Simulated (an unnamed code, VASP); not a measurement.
Two plane-wave programs on AgCl

```
Ag Cl
1.0
     3.40645    0.00000    0.00000
     0.00000    3.40645    0.00000
     0.00000    0.00000    3.38593
Ag Cl
1 1
Direct
  0.00000 0.00000 0.00000
  0.50000 0.50000 0.50000
```

Change from the starting cell: epitaxial_xy strain +0.3%.

Alike in both runs: task single point; functional HSE06; k mesh 6 × 6 × 6; no spin polarisation.

|  | VASP | unnamed code |
| --- | --- | --- |
| version | VASP 6.6.1 | unnamed code |
| potentials or method | VASP PAW PBE potentials, release 64 (Ag, Cl) | plane waves, PAW |
| plane-wave cutoff (eV) | 520 | 420 |
| occupations | gaussian, width 0.01 eV | fixed |
| valence electrons in the cell | 18 | 26 |

|  | VASP | unnamed code | unnamed code less VASP |
| --- | --- | --- | --- |
| gap on the k mesh at the Fermi level (eV) | 1.98 | 2.00 | +0.014 |
| pressure (GPa) | 0.9 | 1.1 | +0.18 |
| traceless stress, the component that is largest in VASP (GPa) | 0.25 | 0.25 | 0.000 |

VASP's potentials hold 18 valence electrons a cell and the unnamed code's 26, so a difference there can come from the potentials and not from the codes. The unnamed code's warnings: stress exchange threshold loose, stress scf threshold loose.

Run times:

|  | VASP | unnamed code |
| --- | --- | --- |
| wall time | not given | 22 s |
| run on | 4 cores (one MPI rank each) | 4 threads |
| processor | Intel Xeon Platinum 8259CL (Skylake/Cascade Lake) | not recorded |
| launch command | `mpirun -np 4 vasp_std > vasp.out` | `dft run input.yaml --threads 4 --pin off --max-ram 3686MiB --backend cpu --events-out ev --progress --plain --runs-dir out` |

Each time is that of a single run on a host shared with other jobs, which can slow it. A run may also have computed things that aren't shown. The unnamed code was a development build. These times show the scale of the cost.
